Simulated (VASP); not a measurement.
# RuS2 (Cm) in VASP: single point with PBEsol

Aim: the single point of RuS2 with PBEsol.

All numbers are computed with VASP 6.6.1; they aren't measurements. Logs are shortened: lines on timing, memory, paths and dates and some standing lists are left out, and cuts for length are marked.

## (1) The cell of the first run

The typed cell holds 6 atoms: a = 2.994 Å, b = 3.569 Å, c = 10.237 Å, α = 90.12°, β = 90.00°, γ = 114.80°.

## (2) Single point, PBEsol

INCAR reads:

```
PREC = Accurate
ENCUT = 520
EDIFF = 1E-7
ISMEAR = -1
SIGMA = 0.05
LREAL = F
LASPH = T
NELM = 80
ALGO = Normal
ISIF = 2
LWAVE = F
LCHARG = T
GGA = PS
LELF = T
LVHAR = T
NBANDS = 35
```

KPOINTS reads:

```
Automatic mesh
0
Gamma
  6 6 2
```

POSCAR reads:

```
RuS2
1.0
    2.9940517816     -0.0010810285     -0.0020049954
   -1.4958668563      3.2404653672     -0.0000554443
    0.0067323668     -0.0206320374     10.2368528147
Ru S
2 4
Direct
    0.2605918411      0.4924424849      0.6284660401
    0.7599963462      0.4912717700      0.1284687544
    0.5616895846      0.0946360034      0.7548216963
    0.4597887375      0.8908437416      0.2548290576
    0.0602540024      0.0917981942      0.0021133522
   -0.0405534552     -0.1098447219      0.5021171010
```

Potentials or basis: VASP PAW PBE potentials, release 64 (Ru_pv, S).

The run is started by

```
> cat potpaw_PBE.64/Ru_pv/POTCAR potpaw_PBE.64/S/POTCAR > POTCAR
> mpirun -np 1 vasp_std > vasp.out
```

OUTCAR:

```text
PREC = Accurate
   ENCUT = 520
   EDIFF = 1E-7
   ISMEAR = -1
   LREAL = F
   LASPH = T
   NELM = 80
   ISIF = 2
   GGA = PS

 ion  position               nearest neighbor table
   1  0.261  0.492  0.628-   3 2.34   6 2.34   6 2.36   6 2.36   3 2.36   3 2.36
   2  0.760  0.491  0.128-   4 2.34   5 2.34   5 2.36   5 2.36   4 2.36   4 2.36
   3  0.562  0.095  0.755-   1 2.34   1 2.36   1 2.36
   4  0.460  0.891  0.255-   2 2.34   2 2.36   2 2.36
   5  0.060  0.092  0.002-   2 2.34   2 2.36   2 2.36
   6  0.959  0.890  0.502-   1 2.34   1 2.36   1 2.36

  LATTYP: Found a base centered monoclinic cell.
 ALAT       =     6.4798504660
 B/A-ratio  =     0.4620558243
 C/A-ratio  =     1.5798012429
 COS(beta)  =    -0.0023417589

  Lattice vectors:

 A1 = (   1.4981849253,   3.2393843387,  -0.0020604397)
 A2 = (  -1.4958668563,   3.2404653672,  -0.0000554443)
 A3 = (   0.0067323668,  -0.0206320374,  10.2368528147)

Analysis of symmetry for initial positions (statically):
=====================================================================
 Subroutine PRICEL returns:
 Original cell was already a primitive cell.

 Routine SETGRP: Setting up the symmetry group for a
 base centered monoclinic supercell.

 Subroutine GETGRP returns: Found  1 space group operations
 (whereof  1 operations were pure point group operations)
 out of a pool of  4 trial point group operations.

The static configuration has the point symmetry C_1 .

Analysis of symmetry for dynamics (positions and initial velocities):
=====================================================================
 Subroutine PRICEL returns:
 Original cell was already a primitive cell.

 Routine SETGRP: Setting up the symmetry group for a
 base centered monoclinic supercell.

 Subroutine GETGRP returns: Found  1 space group operations
 (whereof  1 operations were pure point group operations)
 out of a pool of  4 trial point group operations.

The dynamic configuration has the point symmetry C_1 .

 Subroutine INISYM returns: Found  1 space group operations
 (whereof  1 operations are pure point group operations),
 and found     1 'primitive' translations

----------------------------------------------------------------------------------------

                                     Primitive cell

  volume of cell :      99.3026

  direct lattice vectors                    reciprocal lattice vectors
     2.994051782 -0.001081029 -0.002004995     0.334051298  0.154205095  0.000091103
    -1.495866856  3.240465367 -0.000055444     0.000111857  0.308649297  0.000621999
     0.006732367 -0.020632037 10.236852815     0.000065428  0.000031874  0.097686294

  length of vectors
     2.994052648  3.569066188 10.236875820     0.367925929  0.308649944  0.097686321

  position of ions in fractional coordinates (direct lattice)
     0.260591841  0.492442485  0.628466040
     0.759996346  0.491271770  0.128468754
     0.561689585  0.094636003  0.754821696
     0.459788737  0.890843742  0.254829058
     0.060254002  0.091798194  0.002113352
     0.959446545  0.890155278  0.502117101

  ion indices of the primitive-cell ions
   primitive index   ion index
                 1           1
                 2           2
                 3           3
                 4           4
                 5           5
                 6           6

----------------------------------------------------------------------------------------

 KPOINTS: Automatic mesh

Automatic generation of k-mesh.
 Grid dimensions read from file:
 generate k-points for:    6    6    2

 Generating k-lattice:

  Cartesian coordinates                     Fractional coordinates (reciprocal lattice)
     0.055675216  0.025700849  0.000015184     0.166666667  0.000000000 -0.000000000
     0.000018643  0.051441550  0.000103666    -0.000000000  0.166666667  0.000000000
     0.000032714  0.000015937  0.048843147    -0.000000000 -0.000000000  0.500000000

  Length of vectors
     0.061320988  0.051441657  0.048843161

  Shift w.r.t. Gamma in fractional coordinates (k-lattice)
     0.000000000  0.000000000  0.000000000

 Subroutine IBZKPT returns following result:
 ===========================================

 Found     40 irreducible k-points:

 Following reciprocal coordinates:
            Coordinates               Weight
  0.000000  0.000000  0.000000      1.000000
  0.166667  0.000000  0.000000      2.000000
  0.166667 -0.166667  0.000000      2.000000
  0.333333  0.000000 -0.000000      2.000000
  0.333333 -0.333333  0.000000      2.000000
  0.500000 -0.000000  0.000000      1.000000
[... 16 lines left out ...]
  0.166667 -0.166667  0.500000      2.000000
  0.333333 -0.000000  0.500000      2.000000
 [... further k-points ...]
   k-points           NKPTS =     40   k-points in BZ     NKDIM =     40   number of bands    NBANDS=     35
   number of dos      NEDOS =    301   number of ions     NIONS =      6
   total plane-waves  NPLWV =  53760
   dimension x,y,z NGX =    24 NGY =   28 NGZ =   80
   dimension x,y,z NGXF=    48 NGYF=   56 NGZF=  160
   ions per type =               2   4
   NGX,Y,Z   is equivalent  to a cutoff of  13.33, 13.04, 12.99 a.u.
   NGXF,Y,Z  is equivalent  to a cutoff of  26.65, 26.08, 25.98 a.u.
 SYSTEM =  unknown system
   PREC   = accura    normal or accurate (medium, high low for compatibility)
   ISTART =      0    job   : 0-new  1-cont  2-samecut
   ICHARG =      2    charge: 1-file 2-atom 10-const
   ISPIN  =      1    spin polarized calculation?
   LNONCOLLINEAR =      F non collinear calculations
   LSORBIT =      F    spin-orbit coupling
   LASPH  =      T    aspherical Exc in radial PAW
   ENCUT  =  520.0 eV  38.22 Ry    6.18 a.u.   5.57  6.64 19.03*2*pi/ulx,y,z
   NELM   =     80;   NELMIN=  2; NELMDL= -5     # of ELM steps
   EDIFF  = 0.1E-06   stopping-criterion for ELM
   LREAL  =      F    real-space projection
   EDIFFG = 0.1E-05   stopping-criterion for IOM
   NSW    =      0    number of steps for IOM
   IBRION =     -1    ionic relax: 0-MD 1-quasi-New 2-CG
   NFREE  =      0    steps in history (QN), initial steepest desc. (CG)
   ISIF   =      2    stress and relaxation
   ISYM   =      2    0-nonsym 1-usesym 2-fastsym
   POTIM  = 0.5000    time-step for ionic-motion
   TEBEG  =    0.0;   TEEND  =   0.0 temperature during run
   PSTRESS=    0.0 pullay stress
   NELECT =      52.0000    total number of electrons
   NUPDOWN=      -1.0000    fix difference up-down
   EMIN   =  10.00;   EMAX   =-10.00  energy-range for DOS
   EFERMI =   0.00;   METHOD = LEGACY
   ISMEAR =    -1;   SIGMA  =   0.05  broadening in eV -4-tet -1-fermi 0-gaus
   EFERMI_NEDOS =   21; number of points for ismear=-14 and -15
   IALGO  =     38    algorithm
   IMIX   =      4    mixing-type and parameters
     AMIX     =   0.40;   BMIX     =  1.00
     AMIX_MAG =   1.60;   BMIX_MAG =  1.00
  volume/ion in A,a.u.               =      16.55       111.69
  Fermi-wavevector in a.u.,A,eV,Ry     =   1.319539  2.493568 23.690253  1.741184
  Thomas-Fermi vector in A             =   2.449430
   LORBIT       =      0    0 simple, 1 ext, 2 COOP (PROOUT), +10 PAW based schemes
   GGA     = PS    functional components
   LHFCALC =     F    Hartree Fock is set to
   AEXX    =    0.0000 exact exchange contribution
   IVDW    =     0    specifies the selected vdW correction
   LEPSILON=     F    determine dielectric tensor
   LRPA    =     F    only Hartree local field effects (RPA)
 non-spin polarized calculation
  energy-cutoff  :      520.00
  volume of cell :       99.30
 maximum number of plane-waves:      2704
 NGX is ok and might be reduce to    24

 number of electron      51.9999990 magnetization

 Free energy of the ion-electron system (eV)
  ---------------------------------------------------
  ext. energy  EPLUGINS =         0.00000000
  ---------------------------------------------------
  free energy    TOTEN  =       -39.55593888 eV

  energy without entropy =      -39.53185637  energy(sigma->0) =      -39.54389762

 E-fermi :   7.7446     XC(G=0): -11.3689

 val. band max:        7.7387913271   @ k =   0.1667  -0.1667   0.0000
 cond. band min:       7.7494512411   @ k =   0.3333   0.0000  -0.0000
 fundamental gap:      0.0106599139
 Fermi energy:         7.7445872978

 k-point     1 :       0.0000    0.0000    0.0000
  band No.  band energies     occupation
      1     -35.2769      2.00000
      2     -35.2752      2.00000
      3     -35.2014      2.00000
      4     -35.1998      2.00000
      5     -34.9656      2.00000
      6     -34.9639      2.00000
[... 27 lines left out ...]
     34      13.6915      0.00000
     35      14.3219      0.00000

 k-point     2 :       0.1667    0.0000    0.0000
  band No.  band energies     occupation
      1     -35.2745      2.00000
      2     -35.2728      2.00000
      3     -35.2534      2.00000
      4     -35.2518      2.00000
      5     -34.9631      2.00000
      6     -34.9615      2.00000
[... 27 lines left out ...]
     34      15.1896      0.00000
     35      15.2357      0.00000

 k-point     3 :       0.1667   -0.1667    0.0000
  band No.  band energies     occupation
      1     -35.2745      2.00000
      2     -35.2728      2.00000
      3     -35.2534      2.00000
      4     -35.2518      2.00000
      5     -34.9631      2.00000
      6     -34.9615      2.00000
[... 27 lines left out ...]
     34      15.1896      0.00000
     35      15.2357      0.00000

 k-point     4 :       0.3333    0.0000   -0.0000
  band No.  band energies     occupation
      1     -35.3585      2.00000
      2     -35.3569      2.00000
      3     -35.2680      2.00000
      4     -35.2663      2.00000
      5     -34.9577      2.00000
      6     -34.9561      2.00000
[... 27 lines left out ...]
     34      13.9730      0.00000
     35      14.7079      0.00000

 k-point     5 :       0.3333   -0.3333    0.0000
  band No.  band energies     occupation
      1     -35.3585      2.00000
      2     -35.3569      2.00000
      3     -35.2680      2.00000
      4     -35.2663      2.00000
      5     -34.9577      2.00000
      6     -34.9561      2.00000
[... 638 lines left out ...]
 k-point    22 :       0.1667   -0.0000    0.5000
  band No.  band energies     occupation
      1     -35.2745      2.00000
      2     -35.2728      2.00000
      3     -35.2534      2.00000
      4     -35.2518      2.00000
      5     -34.9631      2.00000
      6     -34.9615      2.00000
[... 27 lines left out ...]
     34      14.5216      0.00000
     35      15.8393      0.00000

 k-point    23 :       0.1667   -0.1667    0.5000
  band No.  band energies     occupation
      1     -35.2745      2.00000
      2     -35.2728      2.00000
      3     -35.2534      2.00000
      4     -35.2518      2.00000
      5     -34.9631      2.00000
      6     -34.9615      2.00000
[... 27 lines left out ...]
     34      14.5216      0.00000
     35      15.8420      0.00000

 k-point    24 :       0.3333   -0.0000    0.5000
  band No.  band energies     occupation
      1     -35.3585      2.00000
      2     -35.3569      2.00000
      3     -35.2680      2.00000
      4     -35.2663      2.00000
      5     -34.9577      2.00000
      6     -34.9561      2.00000
[... 27 lines left out ...]
     34      14.1154      0.00000
     35      14.6109      0.00000

 [... further k-points ...]
[... 5 lines left out ...]
  --------------------------------------------------------------------------------------
  -------------------------------------------------------------------------------------
  Total       -0.1059604     -0.1013972     -0.0015802     -0.0002053      0.0073042      0.0004072
  in kB       -1.7095962     -1.6359721     -0.0254958     -0.0033127      0.1178485      0.0065694
  external PRESSURE =      -1.1236880 kB  Pullay stress =       0.0000000 kB

 VOLUME and BASIS-vectors are now :
 -----------------------------------------------------------------------------
  energy-cutoff  :      520.00
  volume of cell :       99.30
      direct lattice vectors                 reciprocal lattice vectors
     2.994051782 -0.001081029 -0.002004995     0.334051298  0.154205095  0.000091103
    -1.495866856  3.240465367 -0.000055444     0.000111857  0.308649297  0.000621999
     0.006732367 -0.020632037 10.236852815     0.000065428  0.000031874  0.097686294

 POSITION                                       TOTAL-FORCE (eV/Angst)
 -----------------------------------------------------------------------------------
      0.04783      1.58249      6.43296        -0.000026     -0.000200      0.000084
      1.54146      1.58848      1.31356        -0.000005      0.000217      0.000058
      1.54525      0.29048      7.72587         0.000000      0.002872     -0.017003
      0.04576      2.88099      2.60768         0.000024     -0.003328     -0.016827
      0.04310      0.29736      0.02151        -0.000018      0.003436      0.016771
      1.54446      2.87312      5.13813         0.000025     -0.002997      0.016918
 -----------------------------------------------------------------------------------
    total drift:                               -0.000058     -0.000016      0.000152

  FREE ENERGIE OF THE ION-ELECTRON SYSTEM (eV)
  ---------------------------------------------------
  free  energy   TOTEN  =       -39.5559388766 eV

  energy  without entropy=      -39.5318563697  energy(sigma->0) =      -39.54389762
```

It took 2.6 min on 1 thread of Intel Xeon 6975P-C (Granite Rapids), shared host; peak memory 0.28 GiB.

Results:

```yaml
Free_energy: -39.5559 eV
Pressure: -0.1 GPa
Largest_force: 0.017 eV/Å
Band_gap_on_the_k_mesh: zero (bands 26 and 27 overlap by 1.55 eV)
```

Forces on the atoms (eV/Å):
```
Ru   0.000  0.000  0.000
Ru   0.000  0.000  0.000
S    0.000  0.003 -0.017
S    0.000 -0.003 -0.017
S    0.000  0.003  0.017
S    0.000 -0.003  0.017
```

Caveat: the k points lie up to 0.39 Å⁻¹ apart, too coarse for converged energies and pressures of a metal; the PAW data sets were made with another functional, which shifts forces and pressure a little.
